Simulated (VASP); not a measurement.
Input of a VASP 6.6.1 run:

Contents of INCAR:

```
  PREC = Accurate
  ENCUT = 520
  EDIFF = 1E-6
  ISMEAR = 0
  SIGMA = 0.15
  LREAL = False
  LASPH = True
  NELM = 60
  ALGO = Fast
  ISIF = 2
  LWAVE = False
  LCHARG = False
  GGA = PE
  NBANDS = 18
```

File KPOINTS:

```
regular mesh
0
Gamma
  14 14 14
```

The input POSCAR:

```
InPd
1.0
    3.4209478219      0.0000000000      0.0000000000
    0.0000000000      3.4209478219      0.0000000000
    0.0000000000      0.0000000000      3.0738951443
In Pd
1 1
Direct
   -0.0215361663      0.0000000000      0.0000000000
    0.5232356657      0.5000000000      0.5000000000
```

Potentials or basis: VASP PAW PBE potentials, release 64 (In_d, Pd).

Run with:

```sh
$ cat potpaw_PBE.64/In_d/POTCAR potpaw_PBE.64/Pd/POTCAR > POTCAR
$ mpirun -np 1 vasp_std > vasp.out
```

Question: Estimate the pressure.

Answer: 1.8 GPa.

Question: Predict the band gap on the k mesh.

Answer: Zero (an odd number of electrons rules out a gap without spin polarisation).

Stress tensor (GPa, compression positive):
```
-0.15  0.00  0.00
 0.00  0.73  0.00
 0.00  0.00  4.68
```

Caveat: the cell differs from its parent crystal (atoms displaced along a vibrational mode, the cell strained); spin-orbit coupling is left out, which moves the levels of the heavy elements.

The PBE single point behind this (2 atoms in its input) took 3.6 min of wall time on one MPI rank of Intel Xeon Platinum 8259CL (Skylake/Cascade Lake). The host was shared with other jobs.
